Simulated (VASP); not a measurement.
# BO in VASP: notebook

The runs below take BO through single point, with r2SCAN, PBE.

Program: VASP 6.6.1. These are calculated values, not measurements. Logs are shortened: lines on timing, memory, paths and dates and some standing lists are left out, and cuts for length are marked.

### 1 The cell of the first run

The cell holds a slab with vacuum, 4 atoms: a = 2.431 Å, b = 2.431 Å, c = 29.468 Å, α = 90.00°, β = 90.00°, γ = 120.00°.

### 2 Single point, r2SCAN

POSCAR reads:

```
BO
1.0
    2.4314860395      0.0000000000      0.0000000000
   -1.2157430197      2.1057286792      0.0000000000
    0.0000000000      0.0000000000     29.4683200024
B O
2 2
Direct
    0.3333333333      0.6666666667      0.4032826035
    0.3333333333      0.6666666667      0.3432818426
    0.6666666667      0.3333333333      0.4225129255
    0.6666666667      0.3333333333      0.3240515206
```

INCAR.step1 reads:

```
SYSTEM = BO
  ALGO = Normal
  DIPOL = 0.5 0.5 0.373
  EDIFF = 1E-5
  ENCUT = 580
  GGA = PE
  GGA_COMPAT = .False.
  IDIPOL = 3
  ISMEAR = 0
  LASPH = .True.
  LCHARG = .False.
  LDIPOL = .True.
  LREAL = .False.
  LWAVE = .True.
  NBANDS = 17
  NELM = 120
  NELMDL = -8
  PREC = Accurate
  SIGMA = 0.01
```

INCAR.step2 reads:

```
SYSTEM = BO
  ALGO = Normal
  DIPOL = 0.5 0.5 0.373
  EDIFF = 1E-6
  ENCUT = 580
  GGA_COMPAT = .False.
  IDIPOL = 3
  ISIF = 2
  ISMEAR = 0
  ISTART = 1
  LASPH = .True.
  LCHARG = .True.
  LDIPOL = .True.
  LELF = .True.
  LMIXTAU = .True.
  LREAL = .False.
  LVACPOTAV = .True.
  LVHAR = .True.
  LWAVE = .False.
  METAGGA = R2SCAN
  NBANDS = 17
  NELM = 120
  PREC = Accurate
  SIGMA = 0.01
```

KPOINTS reads:

```
k-points
0
Gamma
  12 12 1
  0 0 0
```

Potentials or basis: VASP PAW PBE potentials, release 64 (B, O).

On the command line:

```bash
cat potpaw_PBE.64/B/POTCAR potpaw_PBE.64/O/POTCAR > POTCAR
cp INCAR.step1 INCAR
mpirun -np 1 vasp_std > vasp.out
cp INCAR.step2 INCAR
mpirun -np 1 vasp_std > vasp.out
```

OUTCAR:

```text
SYSTEM = BO
   EDIFF = 1E-6
   ENCUT = 580
   ISIF = 2
   ISMEAR = 0
   ISTART = 1
   LASPH = .True.
   LREAL = .False.
   METAGGA = R2SCAN
   NELM = 120
   PREC = Accurate

 ion  position               nearest neighbor table
   1  0.333  0.667  0.403-   3 1.51   3 1.51   3 1.51   2 1.77
   2  0.333  0.667  0.343-   4 1.51   4 1.51   4 1.51   1 1.77
   3  0.667  0.333  0.423-   1 1.51   1 1.51   1 1.51
   4  0.667  0.333  0.324-   2 1.51   2 1.51   2 1.51

  LATTYP: Found a hexagonal cell.
 ALAT       =     2.4314860395
 C/A-ratio  =    12.1194691327

  Lattice vectors:

 A1 = (   2.4314860395,   0.0000000000,   0.0000000000)
 A2 = (  -1.2157430197,   2.1057286792,   0.0000000000)
 A3 = (   0.0000000000,   0.0000000000,  29.4683200024)

Analysis of symmetry for initial positions (statically):
=====================================================================
 Subroutine PRICEL returns:
 Original cell was already a primitive cell.

 Routine SETGRP: Setting up the symmetry group for a
 hexagonal supercell.

 Subroutine GETGRP returns: Found 12 space group operations
 (whereof  6 operations were pure point group operations)
 out of a pool of 24 trial point group operations.

The static configuration has the point symmetry C_3v.
 The point group associated with its full space group is D_3h.

Analysis of symmetry for dynamics (positions and initial velocities):
=====================================================================
 Subroutine PRICEL returns:
 Original cell was already a primitive cell.

 Routine SETGRP: Setting up the symmetry group for a
 hexagonal supercell.

 Subroutine GETGRP returns: Found 12 space group operations
 (whereof  6 operations were pure point group operations)
 out of a pool of 24 trial point group operations.

The dynamic configuration has the point symmetry C_3v.
 The point group associated with its full space group is D_3h.

 Subroutine INISYM returns: Found 12 space group operations
 (whereof  6 operations are pure point group operations),
 and found     1 'primitive' translations

----------------------------------------------------------------------------------------

                                     Primitive cell

  volume of cell :     150.8793

  direct lattice vectors                    reciprocal lattice vectors
     2.431486040  0.000000000  0.000000000     0.411271125  0.237447495  0.000000000
    -1.215743020  2.105728679  0.000000000     0.000000000  0.474894990  0.000000000
     0.000000000  0.000000000 29.468320002     0.000000000  0.000000000  0.033934748

  length of vectors
     2.431486040  2.431486040 29.468320002     0.474894990  0.474894990  0.033934748

  position of ions in fractional coordinates (direct lattice)
     0.333333333  0.666666667  0.403282604
     0.333333333  0.666666667  0.343281843
     0.666666667  0.333333333  0.422512926
     0.666666667  0.333333333  0.324051521

  ion indices of the primitive-cell ions
   primitive index   ion index
                 1           1
                 2           2
                 3           3
                 4           4

----------------------------------------------------------------------------------------

 KPOINTS: k-points

Automatic generation of k-mesh.
 Grid dimensions read from file:
 generate k-points for:   12   12    1

 Generating k-lattice:

  Cartesian coordinates                     Fractional coordinates (reciprocal lattice)
     0.034272594  0.019787291  0.000000000     0.083333333  0.000000000  0.000000000
     0.000000000  0.039574582  0.000000000     0.000000000  0.083333333  0.000000000
     0.000000000  0.000000000  0.033934748     0.000000000  0.000000000  1.000000000

  Length of vectors
     0.039574582  0.039574582  0.033934748

  Shift w.r.t. Gamma in fractional coordinates (k-lattice)
     0.000000000  0.000000000  0.000000000

 Subroutine IBZKPT returns following result:
 ===========================================

 Found     19 irreducible k-points:

 Following reciprocal coordinates:
            Coordinates               Weight
  0.000000  0.000000  0.000000      1.000000
  0.083333 -0.000000  0.000000      6.000000
  0.166667 -0.000000  0.000000      6.000000
  0.250000 -0.000000  0.000000      6.000000
  0.333333 -0.000000  0.000000      6.000000
  0.416667 -0.000000  0.000000      6.000000
[... 11 lines left out ...]
  0.333333  0.250000  0.000000     12.000000
  0.333333  0.333333  0.000000      2.000000
   k-points           NKPTS =     19   k-points in BZ     NKDIM =     19   number of bands    NBANDS=     17
   number of dos      NEDOS =    301   number of ions     NIONS =      4
   total plane-waves  NPLWV =  96000
   dimension x,y,z NGX =    20 NGY =   20 NGZ =  240
   dimension x,y,z NGXF=    40 NGYF=   40 NGZF=  480
   ions per type =               2   2
   NGX,Y,Z   is equivalent  to a cutoff of  13.67, 13.67, 13.54 a.u.
   NGXF,Y,Z  is equivalent  to a cutoff of  27.35, 27.35, 27.08 a.u.
 SYSTEM =  BO
   PREC   = accura    normal or accurate (medium, high low for compatibility)
   ISTART =      1    job   : 0-new  1-cont  2-samecut
   ICHARG =      0    charge: 1-file 2-atom 10-const
   ISPIN  =      1    spin polarized calculation?
   LNONCOLLINEAR =      F non collinear calculations
   LSORBIT =      F    spin-orbit coupling
   LASPH  =      T    aspherical Exc in radial PAW
   ENCUT  =  580.0 eV  42.63 Ry    6.53 a.u.   4.77  4.77 57.87*2*pi/ulx,y,z
   NELM   =    120;   NELMIN=  2; NELMDL=  0     # of ELM steps
   EDIFF  = 0.1E-05   stopping-criterion for ELM
   LREAL  =      F    real-space projection
   EDIFFG = 0.1E-04   stopping-criterion for IOM
   NSW    =      0    number of steps for IOM
   IBRION =     -1    ionic relax: 0-MD 1-quasi-New 2-CG
   NFREE  =      0    steps in history (QN), initial steepest desc. (CG)
   ISIF   =      2    stress and relaxation
   ISYM   =      2    0-nonsym 1-usesym 2-fastsym
   POTIM  = 0.5000    time-step for ionic-motion
   TEBEG  =    0.0;   TEEND  =   0.0 temperature during run
   PSTRESS=    0.0 pullay stress
   NELECT =      18.0000    total number of electrons
   NUPDOWN=      -1.0000    fix difference up-down
   EMIN   =  10.00;   EMAX   =-10.00  energy-range for DOS
   EFERMI =   0.00;   METHOD = LEGACY
   ISMEAR =     0;   SIGMA  =   0.01  broadening in eV -4-tet -1-fermi 0-gaus
   EFERMI_NEDOS =   21; number of points for ismear=-14 and -15
   IALGO  =     38    algorithm
   IMIX   =      4    mixing-type and parameters
     AMIX     =   0.40;   BMIX     =  1.00
     AMIX_MAG =   1.60;   BMIX_MAG =  1.00
  volume/ion in A,a.u.               =      37.72       254.55
  Fermi-wavevector in a.u.,A,eV,Ry     =   0.805915  1.522958  8.836966  0.649499
  Thomas-Fermi vector in A             =   1.914249
   LORBIT       =      0    0 simple, 1 ext, 2 COOP (PROOUT), +10 PAW based schemes
   METAGGA = R2SCAN    functional components
   LHFCALC =     F    Hartree Fock is set to
   AEXX    =    0.0000 exact exchange contribution
   IVDW    =     0    specifies the selected vdW correction
   LEPSILON=     F    determine dielectric tensor
   LRPA    =     F    only Hartree local field effects (RPA)
 non-spin polarized calculation
 Gauss-broadening in eV      SIGMA  =   0.01
  energy-cutoff  :      580.00
  volume of cell :      150.88
 maximum number of plane-waves:      4828
 NGX is ok and might be reduce to    20
   NGX =  9   NGY =  9   NGZ =115

 dipolmoment           0.000000      0.000000      0.000000 electrons x Angstroem

 number of electron      18.0000004 magnetization

 dipolmoment           0.000000      0.000000     -0.000001 electrons x Angstroem

 Free energy of the ion-electron system (eV)
  ---------------------------------------------------
  ext. energy  EPLUGINS =         0.00000000
  ---------------------------------------------------
  free energy    TOTEN  =       -34.09660250 eV

  energy without entropy =      -34.09660250  energy(sigma->0) =      -34.09660250

 E-fermi :  -4.6690     XC(G=0):  -2.5066

 val. band max:       -4.7133981805   @ k =   0.1667   0.0833   0.0000
 cond. band min:       0.6506839665   @ k =   0.5000  -0.0000   0.0000
 fundamental gap:      5.3640821470
 Fermi energy:        -4.6690277621

 k-point     1 :       0.0000    0.0000    0.0000
  band No.  band energies     occupation
      1     -29.0407      2.00000
      2     -28.5195      2.00000
      3     -14.8608      2.00000
      4     -10.2671      2.00000
      5      -8.4594      2.00000
      6      -8.4594      2.00000
[... 9 lines left out ...]
     16       4.4494      0.00000
     17       5.3549      0.00000

 k-point     2 :       0.0833   -0.0000    0.0000
  band No.  band energies     occupation
      1     -28.9098      2.00000
      2     -28.3944      2.00000
      3     -14.6854      2.00000
      4     -10.1853      2.00000
      5      -9.1197      2.00000
      6      -8.8335      2.00000
[... 9 lines left out ...]
     16       4.4438      0.00000
     17       5.6035      0.00000

 k-point     3 :       0.1667   -0.0000    0.0000
  band No.  band energies     occupation
      1     -28.5304      2.00000
      2     -28.0325      2.00000
      3     -14.1781      2.00000
      4     -10.6812      2.00000
      5     -10.4689      2.00000
      6      -9.7261      2.00000
[... 292 lines left out ...]
 k-point    18 :       0.3333    0.2500    0.0000
  band No.  band energies     occupation
      1     -26.1116      2.00000
      2     -25.7755      2.00000
      3     -15.3733      2.00000
      4     -14.6661      2.00000
      5     -13.5889      2.00000
      6     -12.9618      2.00000
[... 9 lines left out ...]
     16      10.5737      0.00000
     17      10.8143      0.00000

 k-point    19 :       0.3333    0.3333    0.0000
  band No.  band energies     occupation
      1     -25.9844      2.00000
      2     -25.6596      2.00000
      3     -14.7062      2.00000
      4     -14.6974      2.00000
      5     -14.1108      2.00000
      6     -13.9261      2.00000
[... 9 lines left out ...]
     16      11.9637      0.00000
     17      12.2789      0.00000

------------------------ aborting loop because EDIFF is reached ----------------------------------------

 vacuum level on the upper side and lower side of the slab       (xc-potential included)        -0.012        -0.011

  FORCE on cell =-STRESS in cart. coord.  units (eV):
  Direction    XX          YY          ZZ          XY          YZ          ZX
  --------------------------------------------------------------------------------------
  -------------------------------------------------------------------------------------
  Total        0.2843992      0.2843992     -0.0940007      0.0000000      0.0000000      0.0000000
  in kB        3.0200167      3.0200167     -0.9981872      0.0000000      0.0000000      0.0000000
  external PRESSURE =       1.6806154 kB  Pullay stress =       0.0000000 kB

 VOLUME and BASIS-vectors are now :
 -----------------------------------------------------------------------------
  energy-cutoff  :      580.00
  volume of cell :      150.88
      direct lattice vectors                 reciprocal lattice vectors
     2.431486040  0.000000000  0.000000000     0.411271125  0.237447495  0.000000000
    -1.215743020  2.105728679  0.000000000     0.000000000  0.474894990  0.000000000
     0.000000000  0.000000000 29.468320002     0.000000000  0.000000000  0.033934748

 POSITION                                       TOTAL-FORCE (eV/Angst)
 -----------------------------------------------------------------------------------
     -0.00000      1.40382     11.88406         0.000000      0.000000     -0.006566
     -0.00000      1.40382     10.11594         0.000000      0.000000      0.006566
      1.21574      0.70191     12.45075        -0.000000      0.000000      0.009113
      1.21574      0.70191      9.54925         0.000000      0.000000     -0.009113
 -----------------------------------------------------------------------------------
    total drift:                               -0.000000      0.000000      0.000054

  FREE ENERGIE OF THE ION-ELECTRON SYSTEM (eV)
  ---------------------------------------------------
  free  energy   TOTEN  =       -34.0966024998 eV

  energy  without entropy=      -34.0966024998  energy(sigma->0) =      -34.09660250

 vacuum level on the upper side and lower side of the slab         2.187         2.187
```

It took 7.6 min on 1 thread of Intel Xeon 8481C, shared host; peak memory 0.34 GiB.

What came out:

```
Free energy                            : -34.0966 eV
Largest force                          : 0.009 eV/Å
Band gap on the k mesh                 : 5.36 eV (least direct gap 6.64 eV)
Ionisation potential of the upper face : 6.90 eV
```

Forces in eV/Å, atoms in the order of the input:
```
B    0.000  0.000 -0.007
B    0.000  0.000  0.007
O    0.000  0.000  0.009
O    0.000  0.000 -0.009
```

Levels at points of the mesh, in eV from the valence-band top:
| k point | band 6 | band 7 | band 8 | band 9 | band 10 | band 11 | band 12 | band 13 |
| --- | --- | --- | --- | --- | --- | --- | --- | --- |
| (0.00, 0.00, 0.00) | -3.75 | -3.55 | -3.55 | -0.27 | 6.81 | 6.86 | 7.13 | 7.40 |
| (0.50, 0.00, 0.00) | -5.72 | -5.62 | -3.70 | -1.82 | 5.36 | 8.88 | 11.96 | 12.46 |

Caveat: the PAW data sets were made with another functional, which shifts forces and pressure a little.

### 3 Single point, PBE

INCAR reads:

```
PREC = Accurate
ENCUT = 520
EDIFF = 1E-6
ISMEAR = 0
SIGMA = 0.01
LREAL = False
LASPH = True
NELM = 120
ALGO = Normal
ISIF = 2
LWAVE = False
LCHARG = False
LDIPOL = True
IDIPOL = 3
DIPOL = 0.5 0.5 0.373
GGA = PE
NBANDS = 17
GGA_COMPAT = False
NELMDL = -8
```

KPOINTS reads:

```
regular mesh
0
Gamma
  12 12 1
```

POSCAR is that of step 2.

Potentials or basis: VASP PAW PBE potentials, release 64 (B, O).

On the command line:

```bash
cat potpaw_PBE.64/B/POTCAR potpaw_PBE.64/O/POTCAR > POTCAR
mpirun -np 1 vasp_std > vasp.out
```

Run time: 85 s. Hardware: 1 thread of Intel Xeon 8481C, shared host; peak memory 0.26 GiB.

Results (log left out):

```
Free energy            : -30.2889 eV
Largest force          : 0.296 eV/Å
Band gap on the k mesh : 4.81 eV (least direct gap 5.97 eV)
```

Forces in eV/Å, atoms in the order of the input:
```
B    0.000  0.000 -0.174
B    0.000  0.000  0.174
O    0.000  0.000  0.296
O    0.000  0.000 -0.296
```

Levels at points of the mesh, in eV from the valence-band top:
| k point | band 7 | band 8 | band 9 | band 10 | band 11 | band 12 |
| --- | --- | --- | --- | --- | --- | --- |
| (0.00, 0.00, 0.00) | -3.47 | -3.47 | -0.29 | 6.08 | 6.23 | 6.64 |
| (0.50, 0.00, 0.00) | -5.37 | -3.51 | -1.76 | 4.81 | 7.98 | 11.12 |
